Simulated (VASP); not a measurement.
# Au2S3 (P-4m2) in VASP: single point with PBE

Aim: the single point of Au2S3 with PBE.

Program: VASP 6.6.1. These are calculated values, not measurements. Logs are shortened: lines on timing, memory, paths and dates and some standing lists are left out, and cuts for length are marked.

## 1. The cell of the first run

It takes space group P-4m2 (No. 115, tetragonal). Conventional cell: a = 3.762 Å, b = 3.762 Å, c = 6.682 Å, α = 90.00°, β = 90.00°, γ = 90.00°. Within 3.4 Å of S (site symmetry -4m2) lie 4 Au at 2.59 Å and 4 S at 2.99 Å. Within 3.4 Å of S (site symmetry 2mm) lie 5 Au at 2.57 to 2.71 Å and 6 S at 2.99 to 3.34 Å. Within 3.4 Å of Au (site symmetry 2mm) lie 7 S at 2.57 to 2.71 Å.

The cell was built from a structure type or drawn by symmetry, and may not be a known phase.

## 2. Single point, PBE

Input file INCAR:

```
SYSTEM = Au2S3
PREC = Accurate ; ENCUT = 500
EDIFF = 1E-6 ; ISMEAR = 0
SIGMA = 0.15 ; LREAL = .FALSE.
LASPH = .TRUE. ; NELM = 120
ALGO = Normal ; ISIF = 2
LWAVE = .FALSE. ; LCHARG = .FALSE.
GGA = PE ; NBANDS = 28
GGA_COMPAT = .FALSE.
```

Input file KPOINTS:

```
regular mesh
0
G
  3 3 2
  0 0 0
```

Input file POSCAR:

```
Au2S3
1.0
    3.7615701056      0.0000000000      0.0000000000
    0.0000000000      3.7615701056      0.0000000000
    0.0000000000      0.0000000000      6.6823796414
S Au
3 2
Direct
    0.0000000000      0.0000000000      0.0000000000
    0.5000000000      0.0000000000      0.6512449809
    0.0000000000      0.5000000000      0.3487550191
    0.5000000000      0.0000000000      0.2673199025
    0.0000000000      0.5000000000      0.7326800975
```

Potentials or basis: VASP PAW PBE potentials, release 64 (S, Au).

Started as:

```console
$ cat potpaw_PBE.64/S/POTCAR potpaw_PBE.64/Au/POTCAR > POTCAR
$ mpirun -np 1 vasp_std > vasp.out
```

OUTCAR:

```text
SYSTEM = Au2S3
   PREC = Accurate
   ENCUT = 500
   EDIFF = 1E-6
   ISMEAR = 0
   LREAL = .FALSE.
   LASPH = .TRUE.
   NELM = 120
   ISIF = 2
   GGA = PE

 ion  position               nearest neighbor table
   1  0.000  0.000  0.000-   4 2.59   5 2.59   5 2.59   4 2.59
   2  0.500  0.000  0.651-   4 2.57   5 2.71   5 2.71   5 2.71   5 2.71
   3  0.000  0.500  0.349-   5 2.57   4 2.71   4 2.71   4 2.71   4 2.71
   4  0.500  0.000  0.267-   2 2.57   1 2.59   1 2.59   3 2.71   3 2.71   3 2.71   3 2.71
   5  0.000  0.500  0.733-   3 2.57   1 2.59   1 2.59   2 2.71   2 2.71   2 2.71   2 2.71

  LATTYP: Found a simple tetragonal cell.
 ALAT       =     3.7615701056
 C/A-ratio  =     1.7764868004

  Lattice vectors:

 A1 = (   3.7615701056,   0.0000000000,   0.0000000000)
 A2 = (   0.0000000000,   3.7615701056,   0.0000000000)
 A3 = (   0.0000000000,   0.0000000000,   6.6823796414)

Analysis of symmetry for initial positions (statically):
=====================================================================
 Subroutine PRICEL returns:
 Original cell was already a primitive cell.

 Routine SETGRP: Setting up the symmetry group for a
 simple tetragonal supercell.

 Subroutine GETGRP returns: Found  8 space group operations
 (whereof  8 operations were pure point group operations)
 out of a pool of 16 trial point group operations.

The static configuration has the point symmetry D_2d.

Analysis of symmetry for dynamics (positions and initial velocities):
=====================================================================
 Subroutine PRICEL returns:
 Original cell was already a primitive cell.

 Routine SETGRP: Setting up the symmetry group for a
 simple tetragonal supercell.

 Subroutine GETGRP returns: Found  8 space group operations
 (whereof  8 operations were pure point group operations)
 out of a pool of 16 trial point group operations.

The dynamic configuration has the point symmetry D_2d.

 Subroutine INISYM returns: Found  8 space group operations
 (whereof  8 operations are pure point group operations),
 and found     1 'primitive' translations

----------------------------------------------------------------------------------------

                                     Primitive cell

  volume of cell :      94.5517

  direct lattice vectors                    reciprocal lattice vectors
     3.761570106  0.000000000  0.000000000     0.265846434  0.000000000  0.000000000
     0.000000000  3.761570106  0.000000000     0.000000000  0.265846434  0.000000000
     0.000000000  0.000000000  6.682379641     0.000000000  0.000000000  0.149647289

  length of vectors
     3.761570106  3.761570106  6.682379641     0.265846434  0.265846434  0.149647289

  position of ions in fractional coordinates (direct lattice)
     0.000000000  0.000000000  0.000000000
     0.500000000  0.000000000  0.651244981
     0.000000000  0.500000000  0.348755019
     0.500000000  0.000000000  0.267319902
     0.000000000  0.500000000  0.732680098

  ion indices of the primitive-cell ions
   primitive index   ion index
                 1           1
                 2           2
                 3           3
                 4           4
                 5           5

----------------------------------------------------------------------------------------

 KPOINTS: regular mesh

Automatic generation of k-mesh.
 Grid dimensions read from file:
 generate k-points for:    3    3    2

 Generating k-lattice:

  Cartesian coordinates                     Fractional coordinates (reciprocal lattice)
     0.088615478  0.000000000  0.000000000     0.333333333  0.000000000  0.000000000
     0.000000000  0.088615478  0.000000000     0.000000000  0.333333333  0.000000000
     0.000000000  0.000000000  0.074823645     0.000000000  0.000000000  0.500000000

  Length of vectors
     0.088615478  0.088615478  0.074823645

  Shift w.r.t. Gamma in fractional coordinates (k-lattice)
     0.000000000  0.000000000  0.000000000

 Subroutine IBZKPT returns following result:
 ===========================================

 Found      6 irreducible k-points:

 Following reciprocal coordinates:
            Coordinates               Weight
  0.000000  0.000000  0.000000      1.000000
  0.333333  0.000000  0.000000      4.000000
  0.333333  0.333333  0.000000      4.000000
  0.000000  0.000000  0.500000      1.000000
  0.333333  0.000000  0.500000      4.000000
  0.333333  0.333333  0.500000      4.000000
   k-points           NKPTS =      6   k-points in BZ     NKDIM =      6   number of bands    NBANDS=     28
   number of dos      NEDOS =    301   number of ions     NIONS =      5
   total plane-waves  NPLWV =  39200
   dimension x,y,z NGX =    28 NGY =   28 NGZ =   50
   dimension x,y,z NGXF=    56 NGYF=   56 NGZF=  100
   ions per type =               3   2
   NGX,Y,Z   is equivalent  to a cutoff of  12.37, 12.37, 12.44 a.u.
   NGXF,Y,Z  is equivalent  to a cutoff of  24.75, 24.75, 24.88 a.u.
 SYSTEM =  Au2S3
   PREC   = accura    normal or accurate (medium, high low for compatibility)
   ISTART =      0    job   : 0-new  1-cont  2-samecut
   ICHARG =      2    charge: 1-file 2-atom 10-const
   ISPIN  =      1    spin polarized calculation?
   LNONCOLLINEAR =      F non collinear calculations
   LSORBIT =      F    spin-orbit coupling
   LASPH  =      T    aspherical Exc in radial PAW
   ENCUT  =  500.0 eV  36.75 Ry    6.06 a.u.   6.86  6.86 12.18*2*pi/ulx,y,z
   NELM   =    120;   NELMIN=  2; NELMDL= -5     # of ELM steps
   EDIFF  = 0.1E-05   stopping-criterion for ELM
   LREAL  =      F    real-space projection
   EDIFFG = 0.1E-04   stopping-criterion for IOM
   NSW    =      0    number of steps for IOM
   IBRION =     -1    ionic relax: 0-MD 1-quasi-New 2-CG
   NFREE  =      0    steps in history (QN), initial steepest desc. (CG)
   ISIF   =      2    stress and relaxation
   ISYM   =      2    0-nonsym 1-usesym 2-fastsym
   POTIM  = 0.5000    time-step for ionic-motion
   TEBEG  =    0.0;   TEEND  =   0.0 temperature during run
   PSTRESS=    0.0 pullay stress
   NELECT =      40.0000    total number of electrons
   NUPDOWN=      -1.0000    fix difference up-down
   EMIN   =  10.00;   EMAX   =-10.00  energy-range for DOS
   EFERMI =   0.00;   METHOD = LEGACY
   ISMEAR =     0;   SIGMA  =   0.15  broadening in eV -4-tet -1-fermi 0-gaus
   EFERMI_NEDOS =   21; number of points for ismear=-14 and -15
   IALGO  =     38    algorithm
   IMIX   =      4    mixing-type and parameters
     AMIX     =   0.40;   BMIX     =  1.00
     AMIX_MAG =   1.60;   BMIX_MAG =  1.00
  volume/ion in A,a.u.               =      18.91       127.61
  Fermi-wavevector in a.u.,A,eV,Ry     =   1.228962  2.322401 20.549516  1.510347
  Thomas-Fermi vector in A             =   2.363867
   LORBIT       =      0    0 simple, 1 ext, 2 COOP (PROOUT), +10 PAW based schemes
   GGA     = PE    functional components
   LHFCALC =     F    Hartree Fock is set to
   AEXX    =    0.0000 exact exchange contribution
   IVDW    =     0    specifies the selected vdW correction
   LEPSILON=     F    determine dielectric tensor
   LRPA    =     F    only Hartree local field effects (RPA)
 non-spin polarized calculation
 Gauss-broadening in eV      SIGMA  =   0.15
  energy-cutoff  :      500.00
  volume of cell :       94.55
 maximum number of plane-waves:      2416
 NGX is ok and might be reduce to    28
   NGX = 13   NGY = 13   NGZ = 25

 number of electron      39.9999997 magnetization

 Free energy of the ion-electron system (eV)
  ---------------------------------------------------
  ext. energy  EPLUGINS =         0.00000000
  ---------------------------------------------------
  free energy    TOTEN  =       -16.57040098 eV

  energy without entropy =      -16.51200777  energy(sigma->0) =      -16.54120438

 E-fermi :   6.5663     XC(G=0): -10.8153

 val. band max:        6.4659273052   @ k =   0.0000   0.0000   0.0000
 cond. band min:       6.5764108552   @ k =   0.3333   0.3333   0.5000
 fundamental gap:      0.1104835500
 Fermi energy:         6.5663213664

 k-point     1 :       0.0000    0.0000    0.0000
  band No.  band energies     occupation
      1      -8.2732      2.00000
      2      -6.4644      2.00000
      3      -6.1221      2.00000
      4       0.4452      2.00000
      5       0.7614      2.00000
      6       1.3218      2.00000
[... 20 lines left out ...]
     27      14.2446      0.00000
     28      15.0121      0.00000

 k-point     2 :       0.3333    0.0000    0.0000
  band No.  band energies     occupation
      1      -7.6021      2.00000
      2      -6.3615      2.00000
      3      -5.9939      2.00000
      4      -0.7299      2.00000
      5       0.7442      2.00000
      6       1.1002      2.00000
[... 20 lines left out ...]
     27      13.1055      0.00000
     28      14.6516      0.00000

 k-point     3 :       0.3333    0.3333    0.0000
  band No.  band energies     occupation
      1      -7.0994      2.00000
      2      -6.3112      2.00000
      3      -6.0903      2.00000
      4       0.0976      2.00000
      5       0.2024      2.00000
      6       0.6511      2.00000
[... 20 lines left out ...]
     27      14.4727      0.00000
     28      14.7182      0.00000

 k-point     4 :       0.0000    0.0000    0.5000
  band No.  band energies     occupation
      1      -7.7111      2.00000
      2      -7.6339      2.00000
      3      -5.4932      2.00000
      4      -0.0242      2.00000
      5       1.2630      2.00000
      6       1.3553      2.00000
[... 20 lines left out ...]
     27      13.7630      0.00000
     28      15.7882      0.00000

 k-point     5 :       0.3333    0.0000    0.5000
  band No.  band energies     occupation
      1      -7.2114      2.00000
      2      -7.0166      2.00000
      3      -5.7996      2.00000
      4      -0.2376      2.00000
      5       0.2031      2.00000
      6       0.6653      2.00000
[... 20 lines left out ...]
     27      13.5383      0.00000
     28      13.7874      0.00000

 k-point     6 :       0.3333    0.3333    0.5000
  band No.  band energies     occupation
      1      -6.8274      2.00000
      2      -6.6896      2.00000
      3      -5.9958      2.00000
      4      -0.2471      2.00000
      5       0.3934      2.00000
      6       0.6108      2.00000
[... 20 lines left out ...]
     27      14.3717      0.00000
     28      15.4357      0.00000

------------------------ aborting loop because EDIFF is reached ----------------------------------------

  FORCE on cell =-STRESS in cart. coord.  units (eV):
  Direction    XX          YY          ZZ          XY          YZ          ZX
  --------------------------------------------------------------------------------------
  -------------------------------------------------------------------------------------
  Total       -0.2688353     -0.2688353     -0.0387423      0.0000000      0.0000000      0.0000000
  in kB       -4.5554090     -4.5554090     -0.6564869      0.0000000      0.0000000      0.0000000
  external PRESSURE =      -3.2557683 kB  Pullay stress =       0.0000000 kB

 VOLUME and BASIS-vectors are now :
 -----------------------------------------------------------------------------
  energy-cutoff  :      500.00
  volume of cell :       94.55
      direct lattice vectors                 reciprocal lattice vectors
     3.761570106  0.000000000  0.000000000     0.265846434  0.000000000  0.000000000
     0.000000000  3.761570106  0.000000000     0.000000000  0.265846434  0.000000000
     0.000000000  0.000000000  6.682379641     0.000000000  0.000000000  0.149647289

 POSITION                                       TOTAL-FORCE (eV/Angst)
 -----------------------------------------------------------------------------------
      0.00000      0.00000      0.00000         0.000000      0.000000      0.000000
      1.88079      0.00000      4.35187         0.000000      0.000000     -0.003828
      0.00000      1.88079      2.33051         0.000000     -0.000000      0.003828
      1.88079      0.00000      1.78633        -0.000000      0.000000      0.063951
      0.00000      1.88079      4.89605        -0.000000      0.000000     -0.063951
 -----------------------------------------------------------------------------------
    total drift:                                0.000000      0.000000      0.000000

  FREE ENERGIE OF THE ION-ELECTRON SYSTEM (eV)
  ---------------------------------------------------
  free  energy   TOTEN  =       -16.5704009816 eV

  energy  without entropy=      -16.5120077748  energy(sigma->0) =      -16.54120438
```

Run time: 14 s. Hardware: 1 thread of Intel Xeon Platinum 8488C (Sapphire Rapids), shared host; peak memory 0.19 GiB.

What came out:

* Free energy: -16.5704 eV
* Pressure: -0.3 GPa
* Largest force: 0.064 eV/Å
* Band gap on the k mesh: zero (bands 20 and 21 overlap by 0.08 eV)

Forces on the atoms (eV/Å):
```
S    0.000  0.000  0.000
S    0.000  0.000 -0.004
S    0.000  0.000  0.004
Au   0.000  0.000  0.064
Au   0.000  0.000 -0.064
```

Levels at points of the mesh, in eV from the Fermi level:
```tsv
k point	band 18	band 19	band 20	band 21	band 22	band 23
(0.00, 0.00, 0.00)	-1.74	-1.54	-0.10	0.36	0.36	1.26
(0.00, 0.00, 0.50)	-2.27	-2.27	-1.21	0.05	0.05	2.32
```

Caveat: the k points lie up to 0.56 Å⁻¹ apart; spin-orbit coupling is left out, which moves the levels of the heavy elements.
